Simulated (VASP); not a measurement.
Wanted: the native input for a VASP 6.6.1 run.

| Property | Result |
| --- | --- |
| Task | relaxation of cell and atoms |
| Functional | PBE |
| Potentials or basis | VASP PAW PBE potentials, release 64 (Zn, S) |
| Cutoff | 600 eV |
| k mesh | 14 × 14 × 14 |
| Occupations | gaussian, width 0.1 eV |
| Spin | no spin polarisation |
| Dipole correction | no |
| Further INCAR settings | ALGO = Normal; EDIFF = 1e-06; IBRION = 2; EDIFFG = -0.01; NSW = 100; ISIF = 3 |

The structure of ZnS2 lies in POSCAR:

```
ZnS2
1.0
   -2.3445896461      2.3445896461      2.4876769919
    2.3445896461     -2.3445896461      2.4876769919
    2.3445896461      2.3445896461     -2.4876769919
Zn S
1 2
Direct
    0.5000000000      0.5000000000      0.0000000000
    0.2500000000      0.7500000000      0.5000000000
    0.7500000000      0.2500000000      0.5000000000
```

The input as run:

INCAR

```
SYSTEM = ZnS2
ALGO = Normal
EDIFF = 1E-6
EDIFFG = -0.01
ENCUT = 600
GGA = PE
IBRION = 2
ISIF = 3
ISMEAR = 0
LASPH = .TRUE.
LCHARG = .FALSE.
LREAL = .FALSE.
LWAVE = .FALSE.
NELM = 80
NSW = 100
PREC = Accurate
SIGMA = 0.1
```

KPOINTS

```
k-points
0
G
  14 14 14
  0 0 0
```

Potentials or basis: VASP PAW PBE potentials, release 64 (Zn, S).

The run is started by

```console
$ cat potpaw_PBE.64/Zn/POTCAR potpaw_PBE.64/S/POTCAR > POTCAR
$ mpirun -np 1 vasp_std > vasp.out
```

It gave:

- Relaxed volume: 18.34 Å³/atom
- Relaxed cell: a = 4.153 Å, b = 4.153 Å, c = 4.153 Å, α = 111.02°, β = 111.02°, γ = 106.42°
- Space group after relaxing (to 0.05 Å): I4/mmm (No. 139)
- Energy gained by relaxing: 0.2 meV/atom
- Ionic steps: 4
- Pressure after relaxing: 0.0 GPa
- Band gap on the k mesh: zero (band 12 reaches 5.08 eV, above the bottom of band 13 at 2.91 eV)

Wall time 13 min on 1 thread of Intel(R) Xeon(R) Platinum 8259CL CPU @ 2.50GHz (Skylake/Cascade Lake) (shared host), peak memory 0.41 GiB.
